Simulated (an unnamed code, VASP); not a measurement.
**CsCl: VASP beside the unnamed code**

The input INCAR:

```
PREC = Accurate
ENCUT = 520
EDIFF = 1E-7
ISMEAR = 0
SIGMA = 0.02
LREAL = False
LASPH = True
NELM = 80
ALGO = Normal
ISIF = 2
LWAVE = False
LCHARG = False
GGA = PE
NBANDS = 15
```

The input KPOINTS:

```
Automatic mesh
0
Gamma
  6 6 6
```

File POSCAR:

```
CsCl
1.0
    4.1230000000      0.0000000000      0.0000000000
    0.0000000000      4.1230000000      0.0000000000
    0.0000000000      0.0000000000      4.1230000000
Cs Cl
1 1
Direct
    0.0000000000      0.0000000000      0.0000000000
    0.5000000000      0.5000000000      0.5545719137
```

Input for the unnamed code:

```yaml
crystal:
  lattice:
    - [4.123, 0.0, 0.0]
    - [0.0, 4.123, 0.0]
    - [0.0, 0.0, 4.123]
  atoms:
    - { symbol: Cs, position: [0.0, 0.0, 0.0] }
    - { symbol: Cl, position: [0.5, 0.5, 0.5545719137] }
basis:
  ecutwfc: 420
kpoints:
  mp_grid: { grid: [6, 6, 6] }
hamiltonian:
  xc: pbe
scf:
  occupations: { method: gaussian, width: 0.02 }
output:
  forces: true
  stress: true
  eigenvalues: true
  populations: true
```

Change from the starting cell: one atom moved.

Alike in both runs: task single point; functional PBE; k mesh 6 × 6 × 6; occupations gaussian, width 0.02 eV; no spin polarisation.

```csv
,VASP,unnamed code
version,VASP 6.6.1,unnamed code
potentials or method,"VASP PAW PBE potentials, release 64 (Cs_sv, Cl), cutoff 520 eV","scalar-relativistic, plane waves, PAW"
valence electrons in the cell,16,16
```

```tsv
	VASP	unnamed code	unnamed code less VASP
gap on the k mesh at the Fermi level (eV)	5.26	5.27	+0.011
least direct gap on the mesh (eV)	5.26	5.27	+0.011
pressure (GPa)	1.3	1.3	-0.03
traceless stress, the component that is largest in VASP (GPa)	-0.09	-0.08	+0.003
rms of the force components (eV/Å)	0.115	0.112	-0.0027
```

Atom by atom the forces differ by 0.003 eV/Å (rms over components).

Neither program's run includes spin-orbit coupling.

Cost of the runs:

|  | VASP | unnamed code |
| --- | --- | --- |
| wall time | not given | 14 s |
| run on | 1 core | 1 thread |
| processor | AMD EPYC 7R13 (Zen 3) | not recorded |
| launch command | `mpirun -np 1 vasp_std > vasp.out` | `dft run input.yaml --threads 1 --pin off --max-ram 1331MiB --backend cpu --events-out ev --progress --plain --runs-dir out` |

Each run was timed once on a host shared with other jobs, which can slow it. A time includes anything else that the run computed. The unnamed code was a development build. These times show the scale of the cost.
